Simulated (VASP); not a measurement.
# ZnHOF (Pnma) in VASP: single point with PBE

Aim: the single point of ZnHOF with PBE.

Program: VASP 6.6.1. These are calculated values, not measurements. Logs are shortened: lines on timing, memory, paths and dates and some standing lists are left out, and cuts for length are marked.

## 1. The cell of the first run

It takes space group Pnma (No. 62, orthorhombic). Conventional cell: a = 10.228 Å, b = 3.112 Å, c = 4.716 Å, α = 90.00°, β = 90.00°, γ = 90.00°. Within 2.7 Å of Zn (site symmetry m) lie 3 O at 2.03 to 2.09 Å and 3 F at 2.10 to 2.14 Å and 2 H at 2.59 Å. Within 1.3 Å of H (site symmetry m) lie 1 O at 0.98 Å. Within 1.3 Å of O (site symmetry m) lie 1 H at 0.98 Å. Within 2.4 Å of F (site symmetry m) lie 1 H at 1.77 Å and 3 Zn at 2.10 to 2.14 Å.

## 2. Single point, PBE

Input file INCAR:

```
SYSTEM = ZnHOF
PREC = Accurate ; ENCUT = 520
EDIFF = 1E-6 ; ISMEAR = -1
SIGMA = 0.02 ; LREAL = Auto
LASPH = .TRUE. ; NELM = 100
ALGO = Normal ; ISIF = 2
LWAVE = .FALSE. ; LCHARG = .FALSE.
GGA = PE ; NBANDS = 66
```

Input file KPOINTS:

```
regular mesh
0
G
  2 7 5
  0 0 0
```

Input file POSCAR:

```
ZnHOF
1.0
   10.2280000000      0.0000000000      0.0000000000
    0.0000000000      3.1125000000      0.0000000000
    0.0000000000      0.0000000000      4.7165000000
Zn H O F
4 4 4 4
Direct
    0.1282436425      0.7500000000      0.5248567663
    0.3717563575      0.2500000000      0.0248567663
    0.6282436425      0.7500000000      0.9751432337
    0.8717563575      0.2500000000      0.4751432337
    0.9140842281      0.7500000000      0.9036416793
    0.5859157719      0.2500000000      0.4036416793
    0.4140842281      0.7500000000      0.5963583207
    0.0859157719      0.2500000000      0.0963583207
    0.4418175347      0.7500000000      0.7952387320
    0.0581824653      0.2500000000      0.2952387320
    0.9418175347      0.7500000000      0.7047612680
    0.5581824653      0.2500000000      0.2047612680
    0.1935595854      0.2500000000      0.8019524828
    0.3064404146      0.7500000000      0.3019524828
    0.6935595854      0.2500000000      0.6980475172
    0.8064404146      0.7500000000      0.1980475172
```

Potentials or basis: VASP PAW PBE potentials, release 64 (Zn, H, O, F).

The run is started by

```console
$ cat potpaw_PBE.64/Zn/POTCAR potpaw_PBE.64/H/POTCAR potpaw_PBE.64/O/POTCAR potpaw_PBE.64/F/POTCAR > POTCAR
$ mpirun -np 1 vasp_std > vasp.out
```

OUTCAR:

```text
SYSTEM = ZnHOF
   PREC = Accurate
   ENCUT = 520
   EDIFF = 1E-6
   ISMEAR = -1
   LREAL = Auto
   LASPH = .TRUE.
   NELM = 100
   ISIF = 2
   GGA = PE

 ion  position               nearest neighbor table
   1  0.128  0.750  0.525-  10 2.03  10 2.03  11 2.09  14 2.10  13 2.14  13 2.14
   2  0.372  0.250  0.025-   9 2.03   9 2.03  12 2.09  13 2.10  14 2.14  14 2.14
   3  0.628  0.750  0.975-  12 2.03  12 2.03   9 2.09  16 2.10  15 2.14  15 2.14
   4  0.872  0.250  0.475-  11 2.03  11 2.03  10 2.09  15 2.10  16 2.14  16 2.14
   5  0.914  0.750  0.904-  11 0.98
   6  0.586  0.250  0.404-  12 0.98
   7  0.414  0.750  0.596-   9 0.98
   8  0.086  0.250  0.096-  10 0.98
   9  0.442  0.750  0.795-   7 0.98   2 2.03   2 2.03   3 2.09
  10  0.058  0.250  0.295-   8 0.98   1 2.03   1 2.03   4 2.09
  11  0.942  0.750  0.705-   5 0.98   4 2.03   4 2.03   1 2.09
  12  0.558  0.250  0.205-   6 0.98   3 2.03   3 2.03   2 2.09
  13  0.194  0.250  0.802-   2 2.10   1 2.14   1 2.14
  14  0.306  0.750  0.302-   1 2.10   2 2.14   2 2.14
  15  0.694  0.250  0.698-   4 2.10   3 2.14   3 2.14
  16  0.806  0.750  0.198-   3 2.10   4 2.14   4 2.14

  LATTYP: Found a simple orthorhombic cell.
 ALAT       =     3.1125000000
 B/A-ratio  =     1.5153413655
 C/A-ratio  =     3.2861044177

  Lattice vectors:

 A1 = (   0.0000000000,   3.1125000000,   0.0000000000)
 A2 = (   0.0000000000,   0.0000000000,   4.7165000000)
 A3 = (  10.2280000000,   0.0000000000,   0.0000000000)

Analysis of symmetry for initial positions (statically):
=====================================================================
 Subroutine PRICEL returns:
 Original cell was already a primitive cell.

 Routine SETGRP: Setting up the symmetry group for a
 simple orthorhombic supercell.

 Subroutine GETGRP returns: Found  8 space group operations
 (whereof  2 operations were pure point group operations)
 out of a pool of  8 trial point group operations.

The static configuration has the point symmetry S_2 .
 The point group associated with its full space group is D_2h.

Analysis of symmetry for dynamics (positions and initial velocities):
=====================================================================
 Subroutine PRICEL returns:
 Original cell was already a primitive cell.

 Routine SETGRP: Setting up the symmetry group for a
 simple orthorhombic supercell.

 Subroutine GETGRP returns: Found  8 space group operations
 (whereof  2 operations were pure point group operations)
 out of a pool of  8 trial point group operations.

The dynamic configuration has the point symmetry S_2 .
 The point group associated with its full space group is D_2h.

 Subroutine INISYM returns: Found  8 space group operations
 (whereof  2 operations are pure point group operations),
 and found     1 'primitive' translations

----------------------------------------------------------------------------------------

                                     Primitive cell

  volume of cell :     150.1481

  direct lattice vectors                    reciprocal lattice vectors
    10.228000000  0.000000000  0.000000000     0.097770825  0.000000000  0.000000000
     0.000000000  3.112500000  0.000000000     0.000000000  0.321285141  0.000000000
     0.000000000  0.000000000  4.716500000     0.000000000  0.000000000  0.212021626

  length of vectors
    10.228000000  3.112500000  4.716500000     0.097770825  0.321285141  0.212021626

  position of ions in fractional coordinates (direct lattice)
     0.128243643  0.750000000  0.524856766
     0.371756357  0.250000000  0.024856766
     0.628243643  0.750000000  0.975143234
     0.871756357  0.250000000  0.475143234
     0.914084228  0.750000000  0.903641679
     0.585915772  0.250000000  0.403641679
[... 8 lines left out ...]
     0.693559585  0.250000000  0.698047517
     0.806440415  0.750000000  0.198047517

  ion indices of the primitive-cell ions
   primitive index   ion index
                 1           1
                 2           2
                 3           3
                 4           4
                 5           5
                 6           6
[... 8 lines left out ...]
                15          15
                16          16

----------------------------------------------------------------------------------------

 KPOINTS: regular mesh

Automatic generation of k-mesh.
 Grid dimensions read from file:
 generate k-points for:    2    7    5

 Generating k-lattice:

  Cartesian coordinates                     Fractional coordinates (reciprocal lattice)
     0.048885413  0.000000000  0.000000000     0.500000000  0.000000000  0.000000000
     0.000000000  0.045897877  0.000000000     0.000000000  0.142857143  0.000000000
     0.000000000  0.000000000  0.042404325     0.000000000  0.000000000  0.200000000

  Length of vectors
     0.048885413  0.045897877  0.042404325

  Shift w.r.t. Gamma in fractional coordinates (k-lattice)
     0.000000000  0.000000000  0.000000000

 Subroutine IBZKPT returns following result:
 ===========================================

 Found     24 irreducible k-points:

 Following reciprocal coordinates:
            Coordinates               Weight
  0.000000  0.000000  0.000000      1.000000
  0.500000  0.000000  0.000000      1.000000
  0.000000  0.142857  0.000000      2.000000
  0.500000  0.142857  0.000000      2.000000
  0.000000  0.285714  0.000000      2.000000
  0.500000  0.285714  0.000000      2.000000
[... 16 lines left out ...]
  0.000000  0.428571  0.400000      4.000000
  0.500000  0.428571  0.400000      4.000000
   k-points           NKPTS =     24   k-points in BZ     NKDIM =     24   number of bands    NBANDS=     66
   number of dos      NEDOS =    301   number of ions     NIONS =     16
   total plane-waves  NPLWV =  69120
   dimension x,y,z NGX =    80 NGY =   24 NGZ =   36
   dimension x,y,z NGXF=   160 NGYF=   48 NGZF=   72
   ions per type =               4   4   4   4
   NGX,Y,Z   is equivalent  to a cutoff of  13.00, 12.82, 12.69 a.u.
   NGXF,Y,Z  is equivalent  to a cutoff of  26.01, 25.64, 25.38 a.u.
 SYSTEM =  ZnHOF
   PREC   = accura    normal or accurate (medium, high low for compatibility)
   ISTART =      0    job   : 0-new  1-cont  2-samecut
   ICHARG =      2    charge: 1-file 2-atom 10-const
   ISPIN  =      1    spin polarized calculation?
   LNONCOLLINEAR =      F non collinear calculations
   LSORBIT =      F    spin-orbit coupling
   LASPH  =      T    aspherical Exc in radial PAW
   ENCUT  =  520.0 eV  38.22 Ry    6.18 a.u.  19.02  5.79  8.77*2*pi/ulx,y,z
   NELM   =    100;   NELMIN=  2; NELMDL= -5     # of ELM steps
   EDIFF  = 0.1E-05   stopping-criterion for ELM
   LREAL  =      T    real-space projection
   EDIFFG = 0.1E-04   stopping-criterion for IOM
   NSW    =      0    number of steps for IOM
   IBRION =     -1    ionic relax: 0-MD 1-quasi-New 2-CG
   NFREE  =      0    steps in history (QN), initial steepest desc. (CG)
   ISIF   =      2    stress and relaxation
   ISYM   =      2    0-nonsym 1-usesym 2-fastsym
   POTIM  = 0.5000    time-step for ionic-motion
   TEBEG  =    0.0;   TEEND  =   0.0 temperature during run
   PSTRESS=    0.0 pullay stress
   NELECT =     104.0000    total number of electrons
   NUPDOWN=      -1.0000    fix difference up-down
   EMIN   =  10.00;   EMAX   =-10.00  energy-range for DOS
   EFERMI =   0.00;   METHOD = LEGACY
   ISMEAR =    -1;   SIGMA  =   0.02  broadening in eV -4-tet -1-fermi 0-gaus
   EFERMI_NEDOS =   21; number of points for ismear=-14 and -15
   IALGO  =     38    algorithm
   IMIX   =      4    mixing-type and parameters
     AMIX     =   0.40;   BMIX     =  1.00
     AMIX_MAG =   1.60;   BMIX_MAG =  1.00
  volume/ion in A,a.u.               =       9.38        63.33
  Fermi-wavevector in a.u.,A,eV,Ry     =   1.448480  2.737231 28.546324  2.098096
  Thomas-Fermi vector in A             =   2.566316
   LORBIT       =      0    0 simple, 1 ext, 2 COOP (PROOUT), +10 PAW based schemes
   GGA     = PE    functional components
   LHFCALC =     F    Hartree Fock is set to
   AEXX    =    0.0000 exact exchange contribution
   IVDW    =     0    specifies the selected vdW correction
   LEPSILON=     F    determine dielectric tensor
   LRPA    =     F    only Hartree local field effects (RPA)
 non-spin polarized calculation
  energy-cutoff  :      520.00
  volume of cell :      150.15
 maximum number of plane-waves:      4074
 NGX is ok and might be reduce to    80
   NGX = 39   NGY = 11   NGZ = 17

 number of electron     104.0000025 magnetization

 Free energy of the ion-electron system (eV)
  ---------------------------------------------------
  ext. energy  EPLUGINS =         0.00000000
  ---------------------------------------------------
  free energy    TOTEN  =       -70.61488161 eV

  energy without entropy =      -70.61488161  energy(sigma->0) =      -70.61488161

 E-fermi :   0.6597     XC(G=0): -10.3301

 val. band max:        0.1810875173   @ k =   0.0000   0.0000   0.0000
 cond. band min:       2.8632356166   @ k =   0.0000   0.0000   0.0000
 fundamental gap:      2.6821480993
 Fermi energy:         0.6596745140

 k-point     1 :       0.0000    0.0000    0.0000
  band No.  band energies     occupation
      1     -22.2031      2.00000
      2     -22.1711      2.00000
      3     -21.8965      2.00000
      4     -21.8817      2.00000
      5     -18.3356      2.00000
      6     -18.2594      2.00000
[... 56 lines left out ...]
     63      11.1594      0.00000
     64      11.7063      0.00000

 k-point     2 :       0.5000    0.0000    0.0000
  band No.  band energies     occupation
      1     -22.1876      2.00000
      2     -22.1876      2.00000
      3     -21.8887      2.00000
      4     -21.8887      2.00000
      5     -18.2987      2.00000
      6     -18.2987      2.00000
[... 1463 lines left out ...]
     63      11.2207      0.00000
     64      11.6167      0.00000

 k-point    24 :       0.5000    0.4286    0.4000
  band No.  band energies     occupation
      1     -21.9218      2.00000
      2     -21.9218      2.00000
      3     -21.9010      2.00000
      4     -21.9010      2.00000
      5     -17.8878      2.00000
      6     -17.8878      2.00000
[... 56 lines left out ...]
     63      11.3655      0.00000
     64      11.3655      0.00000
 [bands above 64 left out]

------------------------ aborting loop because EDIFF is reached ----------------------------------------

  FORCE on cell =-STRESS in cart. coord.  units (eV):
  Direction    XX          YY          ZZ          XY          YZ          ZX
  --------------------------------------------------------------------------------------
  -------------------------------------------------------------------------------------
  Total        5.4085361      5.8841681      3.5094534      0.0000000      0.0000000      0.0000000
  in kB       57.7125673     62.7878674     37.4481308      0.0000000      0.0000000      0.0000000
  external PRESSURE =      52.6495218 kB  Pullay stress =       0.0000000 kB

 VOLUME and BASIS-vectors are now :
 -----------------------------------------------------------------------------
  energy-cutoff  :      520.00
  volume of cell :      150.15
      direct lattice vectors                 reciprocal lattice vectors
    10.228000000  0.000000000  0.000000000     0.097770825  0.000000000  0.000000000
     0.000000000  3.112500000  0.000000000     0.000000000  0.321285141  0.000000000
     0.000000000  0.000000000  4.716500000     0.000000000  0.000000000  0.212021626

 POSITION                                       TOTAL-FORCE (eV/Angst)
 -----------------------------------------------------------------------------------
      1.31168      2.33437      2.47549         0.003171     -0.000000      0.023321
      3.80232      0.77812      0.11724        -0.003171      0.000000      0.023321
      6.42568      2.33437      4.59926         0.003171     -0.000000     -0.023321
      8.91632      0.77812      2.24101        -0.003171      0.000000     -0.023321
      9.34925      2.33437      4.26203        -0.031124      0.000000      0.075898
      5.99275      0.77812      1.90378         0.031124      0.000000      0.075898
[... 8 lines left out ...]
      7.09373      0.77812      3.29234        -0.010726      0.000000     -0.012717
      8.24827      2.33437      0.93409         0.010726      0.000000     -0.012717
 -----------------------------------------------------------------------------------
    total drift:                               -0.000000      0.000000      0.000000

  FREE ENERGIE OF THE ION-ELECTRON SYSTEM (eV)
  ---------------------------------------------------
  free  energy   TOTEN  =       -70.6148816059 eV

  energy  without entropy=      -70.6148816059  energy(sigma->0) =      -70.61488161
```

Run time: 5.8 min. Hardware: 1 thread of Intel Xeon Platinum 8259CL at 2.50GHz (Skylake/Cascade Lake), shared host; peak memory 0.33 GiB.

What came out:

| Property | Result |
| --- | --- |
| Free energy | -70.6149 eV |
| Pressure | 5.3 GPa |
| Largest force | 0.082 eV/Å |
| Band gap on the k mesh | 2.68 eV, direct |

Forces in eV/Å, atoms in the order of the input:
```
Zn   0.003  0.000  0.023
Zn  -0.003  0.000  0.023
Zn   0.003  0.000 -0.023
Zn  -0.003  0.000 -0.023
H   -0.031  0.000  0.076
H    0.031  0.000  0.076
H   -0.031  0.000 -0.076
H    0.031  0.000 -0.076
O    0.040  0.000  0.001
O   -0.040  0.000  0.001
O    0.040  0.000 -0.001
O   -0.040  0.000 -0.001
F   -0.011  0.000  0.013
F    0.011  0.000  0.013
F   -0.011  0.000 -0.013
F    0.011  0.000 -0.013
```

Stress tensor (GPa, compression positive):
```
5.77 0.00 0.00
0.00 6.28 0.00
0.00 0.00 3.74
```
